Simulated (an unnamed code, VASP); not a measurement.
Two plane-wave programs on BeGe

```
Be Ge
1.0
     2.78772    0.00000    0.00000
    -1.39386    2.41424    0.00000
     0.00000    0.00000    8.86515
Be Ge
2 2
Direct
  0.66667 0.33333 0.90951
  0.33333 0.66667 0.09049
  0.33333 0.66667 0.68860
  0.66667 0.33333 0.31140
```

Alike in both runs: task relaxation of cell and atoms; functional PBE; k mesh 18 × 18 × 6; occupations gaussian, width 0.1 eV; no spin polarisation.

|  | VASP | unnamed code |
| --- | --- | --- |
| version | VASP 6.6.1 | unnamed code |
| potentials or method | VASP PAW PBE potentials, release 64 (Be, Ge_d) | scalar-relativistic, plane waves, PAW |
| plane-wave cutoff (eV) | 600 | 420 |
| valence electrons in the cell | 32 | 32 |

The unnamed code gave:

| Quantity | Value |
| --- | --- |
| gap on the k mesh at the Fermi level, each at its own relaxed structure (eV) | none |
| relaxed volume (Å³/atom) | 15.25 |
| relaxed length of the cell vector where the two differ most in proportion (Å) | 9.184 |

Question: Estimate VASP's values.

Answer: gap on the k mesh at the Fermi level, each at its own relaxed structure (eV): none; relaxed volume (Å³/atom): 15.32; relaxed length of the cell vector where the two differ most in proportion (Å): 9.213.

A gap of «none» marks a metal or a gap that the smearing closes.

How long it took:

- unnamed code: 68 s of wall time on 1 thread of an Arm Neoverse V2, started by `dft run input.yaml --threads 1 --pin off --max-ram 2048MiB --backend cpu --events-out ev --progress --plain --runs-dir out`.

Each time is that of a single run on a shared host, so it is rough. The unnamed code's time covers its whole relaxation, of 5 steps. The unnamed code was a development build. These times show the scale of the cost.
